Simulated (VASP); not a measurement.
# ScAl4As (F-43m) in VASP: single point with PBE

Aim: the single point of ScAl4As with PBE.

Everything below comes from runs of VASP 6.6.1. Logs are shortened: lines on timing, memory, paths and dates and some standing lists are left out, and cuts for length are marked.

### 1 The cell of the first run

Symmetry: F-43m, No. 216, cubic system. Conventional cell: a = 9.042 Å, b = 9.042 Å, c = 9.042 Å, α = 90.00°, β = 90.00°, γ = 90.00°. Within 5.0 Å of Sc (site symmetry -43m) lie 12 Al at 3.84 Å and 4 As at 3.92 Å. Al (site symmetry 3m) has 1 As at 2.36 Å and 3 Al at 2.54 Å within 3.1 Å. As (site symmetry -43m) has 4 Al at 2.36 Å within 3.1 Å.

The cell was generated, and may not be a known phase.

### 2 Single point, PBE, collinear spin

File INCAR:

```
SYSTEM = ScAl4As
PREC = Accurate ; ENCUT = 500
EDIFF = 1E-6 ; ISMEAR = 0
SIGMA = 0.1 ; LREAL = .False.
LASPH = .True. ; NELM = 200
ALGO = Normal ; ISIF = 2
LWAVE = .False. ; LCHARG = .False.
ISPIN = 2 ; MAGMOM = 1 0 0 0 0 0
LORBIT = 11 ; LMAXMIX = 4
GGA = PE ; NBANDS = 27
GGA_COMPAT = .False.
```

File KPOINTS:

```
Automatic mesh
0
Gamma
  4 4 4
  0 0 0
```

File POSCAR:

```
ScAl4As
1.0
    0.0000000000      4.5207988823      4.5207988823
    4.5207988823      0.0000000000      4.5207988823
    4.5207988823      4.5207988823      0.0000000000
Sc Al As
1 4 1
Direct
    0.5000000000      0.5000000000      0.5000000000
    0.9004889207      0.2985332378      0.9004889207
    0.9004889207      0.9004889207      0.9004889207
    0.2985332378      0.9004889207      0.9004889207
    0.9004889207      0.9004889207      0.2985332378
    0.7500000000      0.7500000000      0.7500000000
```

Potentials or basis: VASP PAW PBE potentials, release 64 (Sc_sv, Al, As).

Run with:

```sh
$ cat potpaw_PBE.64/Sc_sv/POTCAR potpaw_PBE.64/Al/POTCAR potpaw_PBE.64/As/POTCAR > POTCAR
$ mpirun -np 1 vasp_std > vasp.out
```

OUTCAR:

```text
SYSTEM = ScAl4As
   PREC = Accurate
   ENCUT = 500
   EDIFF = 1E-6
   ISMEAR = 0
   LREAL = .False.
   LASPH = .True.
   NELM = 200
   ISIF = 2
   ISPIN = 2
   LORBIT = 11
   GGA = PE

 ion  position               nearest neighbor table
   1  0.500  0.500  0.500-
   2  0.900  0.299  0.900-   6 2.36   4 2.54   5 2.54   3 2.54
   3  0.900  0.900  0.900-   6 2.36   4 2.54   5 2.54   2 2.54
   4  0.299  0.900  0.900-   6 2.36   3 2.54   5 2.54   2 2.54
   5  0.900  0.900  0.299-   6 2.36   3 2.54   4 2.54   2 2.54
   6  0.750  0.750  0.750-   3 2.36   2 2.36   4 2.36   5 2.36

  LATTYP: Found a face centered cubic cell.
 ALAT       =     9.0415977646

  Lattice vectors:

 A1 = (   0.0000000000,   4.5207988823,   4.5207988823)
 A2 = (   4.5207988823,   0.0000000000,   4.5207988823)
 A3 = (   4.5207988823,   4.5207988823,   0.0000000000)

Analysis of symmetry for initial positions (statically):
=====================================================================
 Subroutine PRICEL returns:
 Original cell was already a primitive cell.

 Routine SETGRP: Setting up the symmetry group for a
 face centered cubic supercell.

 Subroutine GETGRP returns: Found 24 space group operations
 (whereof 24 operations were pure point group operations)
 out of a pool of 48 trial point group operations.

The static configuration has the point symmetry T_d .

Analysis of symmetry for dynamics (positions and initial velocities):
=====================================================================
 Subroutine PRICEL returns:
 Original cell was already a primitive cell.

 Routine SETGRP: Setting up the symmetry group for a
 face centered cubic supercell.

 Subroutine GETGRP returns: Found 24 space group operations
 (whereof 24 operations were pure point group operations)
 out of a pool of 48 trial point group operations.

The dynamic configuration has the point symmetry T_d .

Analysis of structural, dynamic, and magnetic symmetry:
=====================================================================
 Subroutine PRICEL returns:
 Original cell was already a primitive cell.

 Routine SETGRP: Setting up the symmetry group for a
 face centered cubic supercell.

 Subroutine GETGRP returns: Found 24 space group operations
 (whereof 24 operations were pure point group operations)
 out of a pool of 48 trial point group operations.

The overall configuration has the point symmetry T_d .

 Subroutine INISYM returns: Found 24 space group operations
 (whereof 24 operations are pure point group operations),
 and found     1 'primitive' translations

----------------------------------------------------------------------------------------

                                     Primitive cell

  volume of cell :     184.7888

  direct lattice vectors                    reciprocal lattice vectors
     0.000000000  4.520798882  4.520798882    -0.110599921  0.110599921  0.110599921
     4.520798882  0.000000000  4.520798882     0.110599921 -0.110599921  0.110599921
     4.520798882  4.520798882  0.000000000     0.110599921  0.110599921 -0.110599921

  length of vectors
     6.393375092  6.393375092  6.393375092     0.191564683  0.191564683  0.191564683

  position of ions in fractional coordinates (direct lattice)
     0.500000000  0.500000000  0.500000000
     0.900488921  0.298533238  0.900488921
     0.900488921  0.900488921  0.900488921
     0.298533238  0.900488921  0.900488921
     0.900488921  0.900488921  0.298533238
     0.750000000  0.750000000  0.750000000

  ion indices of the primitive-cell ions
   primitive index   ion index
                 1           1
                 2           2
                 3           3
                 4           4
                 5           5
                 6           6

----------------------------------------------------------------------------------------

 KPOINTS: Automatic mesh

Automatic generation of k-mesh.
 Grid dimensions read from file:
 generate k-points for:    4    4    4

 Generating k-lattice:
[... 23 lines left out ...]
  0.500000  0.250000  0.000000     24.000000
 -0.250000  0.250000  0.000000     12.000000
  0.500000  0.500000  0.000000      3.000000
 -0.250000  0.500000  0.250000      6.000000
   k-points           NKPTS =      8   k-points in BZ     NKDIM =      8   number of bands    NBANDS=     27
   number of dos      NEDOS =    301   number of ions     NIONS =      6
   total plane-waves  NPLWV = 110592
   dimension x,y,z NGX =    48 NGY =   48 NGZ =   48
   dimension x,y,z NGXF=    96 NGYF=   96 NGZF=   96
   ions per type =               1   4   1
   NGX,Y,Z   is equivalent  to a cutoff of  12.48, 12.48, 12.48 a.u.
   NGXF,Y,Z  is equivalent  to a cutoff of  24.96, 24.96, 24.96 a.u.
 SYSTEM =  ScAl4As
   PREC   = accura    normal or accurate (medium, high low for compatibility)
   ISTART =      0    job   : 0-new  1-cont  2-samecut
   ICHARG =      2    charge: 1-file 2-atom 10-const
   ISPIN  =      2    spin polarized calculation?
   LNONCOLLINEAR =      F non collinear calculations
   LSORBIT =      F    spin-orbit coupling
   LASPH  =      T    aspherical Exc in radial PAW
   ENCUT  =  500.0 eV  36.75 Ry    6.06 a.u.  11.66 11.66 11.66*2*pi/ulx,y,z
   NELM   =    200;   NELMIN=  2; NELMDL= -5     # of ELM steps
   EDIFF  = 0.1E-05   stopping-criterion for ELM
   LREAL  =      F    real-space projection
   EDIFFG = 0.1E-04   stopping-criterion for IOM
   NSW    =      0    number of steps for IOM
   IBRION =     -1    ionic relax: 0-MD 1-quasi-New 2-CG
   NFREE  =      0    steps in history (QN), initial steepest desc. (CG)
   ISIF   =      2    stress and relaxation
   ISYM   =      2    0-nonsym 1-usesym 2-fastsym
   POTIM  = 0.5000    time-step for ionic-motion
   TEBEG  =    0.0;   TEEND  =   0.0 temperature during run
   PSTRESS=    0.0 pullay stress
   NELECT =      28.0000    total number of electrons
   NUPDOWN=      -1.0000    fix difference up-down
   EMIN   =  10.00;   EMAX   =-10.00  energy-range for DOS
   EFERMI =   0.00;   METHOD = LEGACY
   ISMEAR =     0;   SIGMA  =   0.10  broadening in eV -4-tet -1-fermi 0-gaus
   EFERMI_NEDOS =   21; number of points for ismear=-14 and -15
   IALGO  =     38    algorithm
   IMIX   =      4    mixing-type and parameters
     AMIX     =   0.40;   BMIX     =  1.00
     AMIX_MAG =   1.60;   BMIX_MAG =  1.00
  volume/ion in A,a.u.               =      30.80       207.84
  Fermi-wavevector in a.u.,A,eV,Ry     =   0.872775  1.649306 10.364051  0.761736
  Thomas-Fermi vector in A             =   1.992072
   LORBIT       =     11    0 simple, 1 ext, 2 COOP (PROOUT), +10 PAW based schemes
   GGA     = PE    functional components
   LHFCALC =     F    Hartree Fock is set to
   AEXX    =    0.0000 exact exchange contribution
   IVDW    =     0    specifies the selected vdW correction
   LEPSILON=     F    determine dielectric tensor
   LRPA    =     F    only Hartree local field effects (RPA)
 spin polarized calculation
 Gauss-broadening in eV      SIGMA  =   0.10
  energy-cutoff  :      500.00
  volume of cell :      184.79
 maximum number of plane-waves:      4723
 NGX is ok and might be reduce to    48

 number of electron      28.0000001 magnetization       0.0011981

 number of electron      28.0000001 magnetization      -0.0004622

 Free energy of the ion-electron system (eV)
  ---------------------------------------------------
  ext. energy  EPLUGINS =         0.00000000
  ---------------------------------------------------
  free energy    TOTEN  =       -22.12982857 eV

  energy without entropy =      -22.11241591  energy(sigma->0) =      -22.12112224

 E-fermi :   2.7430     XC(G=0):  -7.8078

 val. band max:        2.7126309874   @ k =   0.5000   0.5000   0.0000
 cond. band min:       2.8441534658   @ k =   0.2500   0.2500   0.0000
 fundamental gap:      0.1315224783
 Fermi energy:         2.7429672262

 spin component 1

 k-point     1 :       0.0000    0.0000    0.0000
  band No.  band energies     occupation
      1     -48.6187      1.00000
      2     -27.1903      1.00000
      3     -27.1903      1.00000
      4     -27.1903      1.00000
      5      -9.5610      1.00000
      6      -4.7049      1.00000
[... 221 lines left out ...]
     25       6.2848      0.00000
     26       6.5667      0.00000
 Fermi energy:         2.7429672262

 spin component 2

 k-point     1 :       0.0000    0.0000    0.0000
  band No.  band energies     occupation
      1     -48.6189      1.00000
      2     -27.1905      1.00000
      3     -27.1905      1.00000
      4     -27.1905      1.00000
      5      -9.5610      1.00000
      6      -4.7049      1.00000
[... 221 lines left out ...]
     25       6.2848      0.00000
     26       6.5667      0.00000
 [bands above 26 left out]

------------------------ aborting loop because EDIFF is reached ----------------------------------------

  FORCE on cell =-STRESS in cart. coord.  units (eV):
  Direction    XX          YY          ZZ          XY          YZ          ZX
  --------------------------------------------------------------------------------------
  -------------------------------------------------------------------------------------
  Total        0.3842005      0.3842005      0.3842005     -0.0000000      0.0000000      0.0000000
  in kB        3.3311403      3.3311403      3.3311403     -0.0000000      0.0000000      0.0000000
  external PRESSURE =       3.3311403 kB  Pullay stress =       0.0000000 kB

 VOLUME and BASIS-vectors are now :
 -----------------------------------------------------------------------------
  energy-cutoff  :      500.00
  volume of cell :      184.79
      direct lattice vectors                 reciprocal lattice vectors
     0.000000000  4.520798882  4.520798882    -0.110599921  0.110599921  0.110599921
     4.520798882  0.000000000  4.520798882     0.110599921 -0.110599921  0.110599921
     4.520798882  4.520798882  0.000000000     0.110599921  0.110599921 -0.110599921

 POSITION                                       TOTAL-FORCE (eV/Angst)
 -----------------------------------------------------------------------------------
      4.52080      4.52080      4.52080        -0.000000     -0.000000     -0.000000
      5.42054      8.14186      5.42054        -0.024054      0.024054     -0.024054
      8.14186      8.14186      8.14186         0.024054      0.024054      0.024054
      8.14186      5.42054      5.42054         0.024054     -0.024054     -0.024054
      5.42054      5.42054      8.14186        -0.024054     -0.024054      0.024054
      6.78120      6.78120      6.78120        -0.000000     -0.000000      0.000000
 -----------------------------------------------------------------------------------
    total drift:                               -0.000000     -0.000000     -0.000000

  FREE ENERGIE OF THE ION-ELECTRON SYSTEM (eV)
  ---------------------------------------------------
  free  energy   TOTEN  =       -22.1298285653 eV

  energy  without entropy=      -22.1124159073  energy(sigma->0) =      -22.12112224

 total charge

# of ion       s       p       d       tot
------------------------------------------
    1        2.214   5.994   0.857   9.065
    2        0.437   0.369   0.000   0.807
    3        0.437   0.369   0.000   0.807
    4        0.437   0.369   0.000   0.807
    5        0.437   0.369   0.000   0.807
    6        1.220   1.681   0.049   2.950
--------------------------------------------------
tot          5.184   9.153   0.906  15.242

 magnetization (x)

# of ion       s       p       d       tot
------------------------------------------
    1       -0.000  -0.000  -0.000  -0.000
    2        0.000   0.000   0.000   0.000
    3        0.000   0.000   0.000   0.000
    4        0.000   0.000   0.000   0.000
    5        0.000   0.000   0.000   0.000
    6       -0.000   0.000   0.000  -0.000
--------------------------------------------------
tot         -0.000  -0.000  -0.000  -0.000
```

Wall time 3.5 min (1 thread of Intel Xeon 8259CL, shared host); peak memory 0.43 GiB.

Results:

```
Free energy                                           : -22.1298 eV
Pressure                                              : 0.3 GPa
Largest force                                         : 0.042 eV/Å
Band gap on the k mesh                                : zero (filled and empty bands overlap)
Net moment                                            : 0.00 μB per cell
Valence electrons inside the program's atomic spheres : Sc 9.06; Al 0.81; As 2.95
```

Forces on the atoms (eV/Å):
```
Sc   0.000  0.000  0.000
Al  -0.024  0.024 -0.024
Al   0.024  0.024  0.024
Al   0.024 -0.024 -0.024
Al  -0.024 -0.024  0.024
As   0.000  0.000  0.000
```

The gap in the log of VASP goes by the Fermi energy; the results here count the filled bands.